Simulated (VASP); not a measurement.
Ba, 1 atom in the cell. It takes space group P4/mmm (No. 123, tetragonal). The conventional cell has a = 3.897 Å, b = 3.897 Å, c = 3.513 Å, α = 90.00°, β = 90.00°, γ = 90.00°. Within 4.6 Å of Ba (site symmetry 4/mmm) lie 6 Ba at 3.51 to 3.90 Å. 

```yaml
Program: VASP 6.6.1
Task: single point
Functional: PBEsol
Dispersion: D3(BJ)
Potentials_or_basis: VASP PAW PBE potentials, release 64 (Ba_sv)
Cutoff: 500 eV
k_mesh: 6 × 6 × 7
Occupations: gaussian, width 0.1 eV
Spin: no spin polarisation
Dipole_correction: no
Further_INCAR_settings: ALGO = Normal; EDIFF = 1e-06; NBANDS = 11
```

Potentials or basis: VASP PAW PBE potentials, release 64 (Ba_sv).

Command:

```bash
$ cat potpaw_PBE.64/Ba_sv/POTCAR > POTCAR
$ mpirun -np 1 vasp_std > vasp.out
```

Hardware: 1 thread of Intel(R) Xeon(R) Processor (Emerald Rapids), on a shared host.

Estimate the wall time of this run.

It took 20 s on 1 thread of Intel(R) Xeon(R) Processor (Emerald Rapids), with other jobs on the host, peak memory 0.17 GiB. Counts: scf iterations 11, k points 40.
